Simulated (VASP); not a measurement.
# ZrAg4Se3 (Cmmm) in VASP: single point with PBE

Aim: the single point of ZrAg4Se3 with PBE.

All numbers are computed with VASP 6.6.1; they aren't measurements. Logs are shortened: lines on timing, memory, paths and dates and some standing lists are left out, and cuts for length are marked.

## 1. The cell of the first run

Symmetry: Cmmm, No. 65, orthorhombic system. The conventional cell has a = 7.551 Å, b = 11.140 Å, c = 4.119 Å, α = 90.00°, β = 90.00°, γ = 90.00°. Zr (site symmetry mmm) has 6 Ag at 2.85 to 2.86 Å and 10 Se at 3.78 to 3.94 Å and 2 Zr at 4.12 Å within 4.2 Å. Ag (site symmetry m2m) has 5 Se at 2.72 to 2.79 Å and 1 Zr at 2.85 Å within 3.6 Å. Within 3.6 Å of Ag (site symmetry 2mm) lie 4 Se at 2.73 to 2.79 Å and 2 Zr at 2.86 Å and 1 Ag at 3.59 Å. Within 3.6 Å of Se (site symmetry mmm) lie 6 Ag at 2.72 to 2.73 Å. Within 4.2 Å of Se (site symmetry 2/m) lie 6 Ag at 2.79 Å and 8 Se at 3.78 to 4.12 Å and 4 Zr at 3.94 Å.

The cell was generated, and may not be a known phase.

## 2. Single point, PBE

Input file INCAR:

```
SYSTEM = ZrAg4Se3
PREC     = Accurate       ! precision mode
ENCUT    = 500            ! plane-wave cutoff, eV
EDIFF    = 1E-6           ! SCF threshold, eV
ISMEAR   = 0              ! smearing method
SIGMA    = 0.15           ! smearing width, eV
LREAL    = .FALSE.        ! projectors in reciprocal space
LASPH    = .TRUE.         ! aspherical terms in the spheres
NELM     = 120            ! most SCF steps
ALGO     = Normal         ! electronic algorithm
ISIF     = 2              ! what is computed and relaxed
LWAVE    = .FALSE.        ! write WAVECAR
LCHARG   = .FALSE.        ! write CHGCAR
GGA      = PE             ! functional
NBANDS   = 47             ! bands
GGA_COMPAT= .FALSE.
```

Input file KPOINTS:

```
Automatic mesh
0
G
  2 2 3
  0 0 0
```

Input file POSCAR:

```
ZrAg4Se3
1.0
    3.7754122402     -5.5700923833      0.0000000000
    3.7754122402      5.5700923833      0.0000000000
    0.0000000000      0.0000000000      4.1187048788
Zr Ag Se
1 4 3
Direct
    0.0000000000      0.0000000000      0.0000000000
    0.2556051728      0.7443948272      0.0000000000
    0.2625453797      0.2625453797      0.5000000000
    0.7374546203      0.7374546203      0.5000000000
    0.7443948272      0.2556051728      0.0000000000
    0.5000000000      0.5000000000      0.0000000000
    0.5000000000      0.0000000000      0.5000000000
    0.0000000000      0.5000000000      0.5000000000
```

Potentials or basis: VASP PAW PBE potentials, release 64 (Zr_sv, Ag, Se).

Command:

```bash
$ cat potpaw_PBE.64/Zr_sv/POTCAR potpaw_PBE.64/Ag/POTCAR potpaw_PBE.64/Se/POTCAR > POTCAR
$ mpirun -np 1 vasp_std > vasp.out
```

OUTCAR:

```text
SYSTEM = ZrAg4Se3
   PREC = Accurate
   ENCUT = 500
   EDIFF = 1E-6
   ISMEAR = 0
   LREAL = .FALSE.
   LASPH = .TRUE.
   NELM = 120
   ISIF = 2
   GGA = PE

 ion  position               nearest neighbor table
   1  0.000  0.000  0.000-   2 2.85   5 2.85   4 2.86   3 2.86   3 2.86   4 2.86
   2  0.256  0.744  0.000-   6 2.72   7 2.79   8 2.79   7 2.79   8 2.79   1 2.85
   3  0.263  0.263  0.500-   6 2.73   6 2.73   8 2.79   7 2.79   1 2.86   1 2.86   4 3.59
   4  0.737  0.737  0.500-   6 2.73   6 2.73   8 2.79   7 2.79   1 2.86   1 2.86   3 3.59
   5  0.744  0.256  0.000-   6 2.72   7 2.79   8 2.79   7 2.79   8 2.79   1 2.85
   6  0.500  0.500  0.000-   2 2.72   5 2.72   4 2.73   3 2.73   3 2.73   4 2.73
   7  0.500  0.000  0.500-   3 2.79   4 2.79   2 2.79   5 2.79   2 2.79   5 2.79
   8  0.000  0.500  0.500-   3 2.79   4 2.79   2 2.79   5 2.79   2 2.79   5 2.79

  LATTYP: Found a base centered orthorhombic cell.
 ALAT       =     7.5508244804
 B/A-ratio  =     1.4753600478
 C/A-ratio  =     0.5454642588

  Lattice vectors:

 A1 = (   3.7754122402,  -5.5700923833,   0.0000000000)
 A2 = (   3.7754122402,   5.5700923833,   0.0000000000)
 A3 = (   0.0000000000,   0.0000000000,   4.1187048788)

Analysis of symmetry for initial positions (statically):
=====================================================================
 Subroutine PRICEL returns:
 Original cell was already a primitive cell.

 Routine SETGRP: Setting up the symmetry group for a
 base centered orthorhombic supercell.

 Subroutine GETGRP returns: Found  8 space group operations
 (whereof  8 operations were pure point group operations)
 out of a pool of  8 trial point group operations.

The static configuration has the point symmetry D_2h.

Analysis of symmetry for dynamics (positions and initial velocities):
=====================================================================
 Subroutine PRICEL returns:
 Original cell was already a primitive cell.

 Routine SETGRP: Setting up the symmetry group for a
 base centered orthorhombic supercell.

 Subroutine GETGRP returns: Found  8 space group operations
 (whereof  8 operations were pure point group operations)
 out of a pool of  8 trial point group operations.

The dynamic configuration has the point symmetry D_2h.

 Subroutine INISYM returns: Found  8 space group operations
 (whereof  8 operations are pure point group operations),
 and found     1 'primitive' translations

----------------------------------------------------------------------------------------

                                     Primitive cell

  volume of cell :     173.2277

  direct lattice vectors                    reciprocal lattice vectors
     3.775412240 -5.570092383  0.000000000     0.132435869 -0.089765118  0.000000000
     3.775412240  5.570092383  0.000000000     0.132435869  0.089765118  0.000000000
     0.000000000  0.000000000  4.118704879     0.000000000  0.000000000  0.242794769

  length of vectors
     6.729016774  6.729016774  4.118704879     0.159990736  0.159990736  0.242794769

  position of ions in fractional coordinates (direct lattice)
     0.000000000  0.000000000  0.000000000
     0.255605173  0.744394827  0.000000000
     0.262545380  0.262545380  0.500000000
     0.737454620  0.737454620  0.500000000
     0.744394827  0.255605173  0.000000000
     0.500000000  0.500000000  0.000000000
     0.500000000  0.000000000  0.500000000
     0.000000000  0.500000000  0.500000000

  ion indices of the primitive-cell ions
   primitive index   ion index
                 1           1
                 2           2
                 3           3
                 4           4
                 5           5
                 6           6
                 7           7
                 8           8

----------------------------------------------------------------------------------------

 KPOINTS: Automatic mesh

Automatic generation of k-mesh.
 Grid dimensions read from file:
 generate k-points for:    2    2    3

 Generating k-lattice:

  Cartesian coordinates                     Fractional coordinates (reciprocal lattice)
     0.066217934 -0.044882559  0.000000000     0.500000000  0.000000000  0.000000000
     0.066217934  0.044882559  0.000000000     0.000000000  0.500000000  0.000000000
     0.000000000  0.000000000  0.080931590     0.000000000  0.000000000  0.333333333

  Length of vectors
     0.079995368  0.079995368  0.080931590

  Shift w.r.t. Gamma in fractional coordinates (k-lattice)
     0.000000000  0.000000000  0.000000000

 Subroutine IBZKPT returns following result:
 ===========================================

 Found      6 irreducible k-points:

 Following reciprocal coordinates:
            Coordinates               Weight
  0.000000  0.000000  0.000000      1.000000
  0.500000  0.000000  0.000000      2.000000
  0.500000  0.500000  0.000000      1.000000
  0.000000  0.000000  0.333333      2.000000
  0.500000  0.000000  0.333333      4.000000
  0.500000  0.500000  0.333333      2.000000
   k-points           NKPTS =      6   k-points in BZ     NKDIM =      6   number of bands    NBANDS=     47
   number of dos      NEDOS =    301   number of ions     NIONS =      8
   total plane-waves  NPLWV =  75000
   dimension x,y,z NGX =    50 NGY =   50 NGZ =   30
   dimension x,y,z NGXF=   100 NGYF=  100 NGZF=   60
   ions per type =               1   4   3
   NGX,Y,Z   is equivalent  to a cutoff of  12.35, 12.35, 12.11 a.u.
   NGXF,Y,Z  is equivalent  to a cutoff of  24.71, 24.71, 24.22 a.u.
 SYSTEM =  ZrAg4Se3
   PREC   = accura    normal or accurate (medium, high low for compatibility)
   ISTART =      0    job   : 0-new  1-cont  2-samecut
   ICHARG =      2    charge: 1-file 2-atom 10-const
   ISPIN  =      1    spin polarized calculation?
   LNONCOLLINEAR =      F non collinear calculations
   LSORBIT =      F    spin-orbit coupling
   LASPH  =      T    aspherical Exc in radial PAW
   ENCUT  =  500.0 eV  36.75 Ry    6.06 a.u.  12.27 12.27  7.51*2*pi/ulx,y,z
   NELM   =    120;   NELMIN=  2; NELMDL= -5     # of ELM steps
   EDIFF  = 0.1E-05   stopping-criterion for ELM
   LREAL  =      F    real-space projection
   EDIFFG = 0.1E-04   stopping-criterion for IOM
   NSW    =      0    number of steps for IOM
   IBRION =     -1    ionic relax: 0-MD 1-quasi-New 2-CG
   NFREE  =      0    steps in history (QN), initial steepest desc. (CG)
   ISIF   =      2    stress and relaxation
   ISYM   =      2    0-nonsym 1-usesym 2-fastsym
   POTIM  = 0.5000    time-step for ionic-motion
   TEBEG  =    0.0;   TEEND  =   0.0 temperature during run
   PSTRESS=    0.0 pullay stress
   NELECT =      74.0000    total number of electrons
   NUPDOWN=      -1.0000    fix difference up-down
   EMIN   =  10.00;   EMAX   =-10.00  energy-range for DOS
   EFERMI =   0.00;   METHOD = LEGACY
   ISMEAR =     0;   SIGMA  =   0.15  broadening in eV -4-tet -1-fermi 0-gaus
   EFERMI_NEDOS =   21; number of points for ismear=-14 and -15
   IALGO  =     38    algorithm
   IMIX   =      4    mixing-type and parameters
     AMIX     =   0.40;   BMIX     =  1.00
     AMIX_MAG =   1.60;   BMIX_MAG =  1.00
  volume/ion in A,a.u.               =      21.65       146.12
  Fermi-wavevector in a.u.,A,eV,Ry     =   1.232952  2.329942 20.683185  1.520171
  Thomas-Fermi vector in A             =   2.367702
   LORBIT       =      0    0 simple, 1 ext, 2 COOP (PROOUT), +10 PAW based schemes
   GGA     = PE    functional components
   LHFCALC =     F    Hartree Fock is set to
   AEXX    =    0.0000 exact exchange contribution
   IVDW    =     0    specifies the selected vdW correction
   LEPSILON=     F    determine dielectric tensor
   LRPA    =     F    only Hartree local field effects (RPA)
 non-spin polarized calculation
 Gauss-broadening in eV      SIGMA  =   0.15
  energy-cutoff  :      500.00
  volume of cell :      173.23
 maximum number of plane-waves:      4443
 NGX is ok and might be reduce to    50

 number of electron      74.0000009 magnetization

 Free energy of the ion-electron system (eV)
  ---------------------------------------------------
  ext. energy  EPLUGINS =         0.00000000
  ---------------------------------------------------
  free energy    TOTEN  =       -28.89150546 eV

  energy without entropy =      -28.83151215  energy(sigma->0) =      -28.86150880

 E-fermi :   6.1546     XC(G=0): -10.5898

 val. band max:        6.1525300794   @ k =   0.5000   0.5000   0.0000
 cond. band min:       6.1591006257   @ k =   0.0000   0.0000   0.0000
 fundamental gap:      0.0065705463
 Fermi energy:         6.1545831645

 k-point     1 :       0.0000    0.0000    0.0000
  band No.  band energies     occupation
      1     -44.1307      2.00000
      2     -22.1821      2.00000
      3     -22.1680      2.00000
      4     -21.9601      2.00000
      5      -7.4748      2.00000
      6      -6.6490      2.00000
[... 39 lines left out ...]
     46      10.3892      0.00000
     47      10.6294      0.00000

 k-point     2 :       0.5000    0.0000    0.0000
  band No.  band energies     occupation
      1     -44.1307      2.00000
      2     -22.1822      2.00000
      3     -22.1680      2.00000
      4     -21.9601      2.00000
      5      -7.1884      2.00000
      6      -6.9872      2.00000
[... 39 lines left out ...]
     46      10.7716      0.00000
     47      10.8774      0.00000

 k-point     3 :       0.5000    0.5000    0.0000
  band No.  band energies     occupation
      1     -44.1307      2.00000
      2     -22.1821      2.00000
      3     -22.1681      2.00000
      4     -21.9601      2.00000
      5      -7.1770      2.00000
      6      -6.9019      2.00000
[... 39 lines left out ...]
     46      10.1458      0.00000
     47      10.6212      0.00000

 k-point     4 :       0.0000    0.0000    0.3333
  band No.  band energies     occupation
      1     -44.1297      2.00000
      2     -22.1796      2.00000
      3     -22.1657      2.00000
      4     -21.9868      2.00000
      5      -7.1060      2.00000
      6      -6.6297      2.00000
[... 39 lines left out ...]
     46      10.8185      0.00000
     47      11.6434      0.00000

 k-point     5 :       0.5000    0.0000    0.3333
  band No.  band energies     occupation
      1     -44.1297      2.00000
      2     -22.1796      2.00000
      3     -22.1658      2.00000
      4     -21.9867      2.00000
      5      -6.9229      2.00000
      6      -6.8229      2.00000
[... 39 lines left out ...]
     46      10.4787      0.00000
     47      11.2809      0.00000

 k-point     6 :       0.5000    0.5000    0.3333
  band No.  band energies     occupation
      1     -44.1297      2.00000
      2     -22.1796      2.00000
      3     -22.1658      2.00000
      4     -21.9867      2.00000
      5      -6.9114      2.00000
      6      -6.7348      2.00000
[... 39 lines left out ...]
     46      10.1497      0.00000
     47      11.3555      0.00000

------------------------ aborting loop because EDIFF is reached ----------------------------------------

  FORCE on cell =-STRESS in cart. coord.  units (eV):
  Direction    XX          YY          ZZ          XY          YZ          ZX
  --------------------------------------------------------------------------------------
  -------------------------------------------------------------------------------------
  Total       -0.2184113      0.0897045      0.2074900      0.0000000      0.0000000      0.0000000
  in kB       -2.0200781      0.8296734      1.9190681      0.0000000      0.0000000      0.0000000
  external PRESSURE =       0.2428878 kB  Pullay stress =       0.0000000 kB

 VOLUME and BASIS-vectors are now :
 -----------------------------------------------------------------------------
  energy-cutoff  :      500.00
  volume of cell :      173.23
      direct lattice vectors                 reciprocal lattice vectors
     3.775412240 -5.570092383  0.000000000     0.132435869 -0.089765118  0.000000000
     3.775412240  5.570092383  0.000000000     0.132435869  0.089765118  0.000000000
     0.000000000  0.000000000  4.118704879     0.000000000  0.000000000  0.242794769

 POSITION                                       TOTAL-FORCE (eV/Angst)
 -----------------------------------------------------------------------------------
      0.00000      0.00000      0.00000         0.000000      0.000000     -0.000000
      3.77541      2.72260      0.00000         0.000000     -0.027429      0.000000
      1.98243      0.00000      2.05935         0.036161      0.000000     -0.000000
      5.56839      0.00000      2.05935        -0.036161      0.000000     -0.000000
      3.77541     -2.72260      0.00000         0.000000      0.027429     -0.000000
      3.77541      0.00000      0.00000         0.000000      0.000000     -0.000000
      1.88771     -2.78505      2.05935         0.000000      0.000000     -0.000000
      1.88771      2.78505      2.05935         0.000000      0.000000     -0.000000
 -----------------------------------------------------------------------------------
    total drift:                               -0.000000     -0.000000     -0.000000

  FREE ENERGIE OF THE ION-ELECTRON SYSTEM (eV)
  ---------------------------------------------------
  free  energy   TOTEN  =       -28.8915054573 eV

  energy  without entropy=      -28.8315121483  energy(sigma->0) =      -28.86150880
```

It took 90 s on 1 thread of Intel Xeon (Emerald Rapids), shared host; peak memory 0.27 GiB.

What came out:

```yaml
Free_energy: -28.8915 eV
Pressure: 0.0 GPa
Largest_force: 0.036 eV/Å
Band_gap_on_the_k_mesh: zero (bands 37 and 38 overlap by 0.03 eV)
```

Forces in eV/Å, atoms in the order of the input:
```
Zr   0.000  0.000  0.000
Ag   0.000 -0.027  0.000
Ag   0.036  0.000  0.000
Ag  -0.036  0.000  0.000
Ag   0.000  0.027  0.000
Se   0.000  0.000  0.000
Se   0.000  0.000  0.000
Se   0.000  0.000  0.000
```

Caveat: the k points lie up to 0.51 Å⁻¹ apart.
